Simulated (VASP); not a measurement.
A run of VASP 6.6.1 is set up as follows.

File INCAR:

```
ALGO = Normal
EDIFF = 1E-6
ENCUT = 500
GGA = PE
GGA_COMPAT = False
ISIF = 2
ISMEAR = 0
IVDW = 12
LASPH = True
LCHARG = False
LREAL = False
LWAVE = False
NBANDS = 17
NELM = 120
PREC = Accurate
SIGMA = 0.1
```

File KPOINTS:

```
k-points
0
Gamma
  6 6 6
```

POSCAR

```
SnTe
1.0
    0.0000000000      3.1500000000      3.1500000000
    3.1500000000      0.0000000000      3.1500000000
    3.1500000000      3.1500000000      0.0000000000
Sn Te
1 1
Direct
    0.0000000000      0.0000000000      0.0000000000
    0.5000000000      0.5000000000      0.5000000000
```

Potentials or basis: VASP PAW PBE potentials, release 64 (Sn_d, Te).

Launch:

```bash
$ cat potpaw_PBE.64/Sn_d/POTCAR potpaw_PBE.64/Te/POTCAR > POTCAR
$ mpirun -np 1 vasp_std > vasp.out
```

(1) Predict the pressure.

(2) Predict the dispersion energy per atom.

(3) Estimate the band gap on the k mesh.

Results:

(1) 0.1 GPa.

(2) -0.401 eV.

(3) 0.10 eV.

Caveat: semilocal functionals underestimate gaps, and a narrow one can read as zero; spin-orbit coupling is left out, which moves the levels of the heavy elements.

Run time: the PBE+D3(BJ) single point behind this (2 atoms in its input) needed 17 s of wall time on one MPI rank of Intel Xeon (Emerald Rapids). The host was shared with other jobs, which can slow a run.
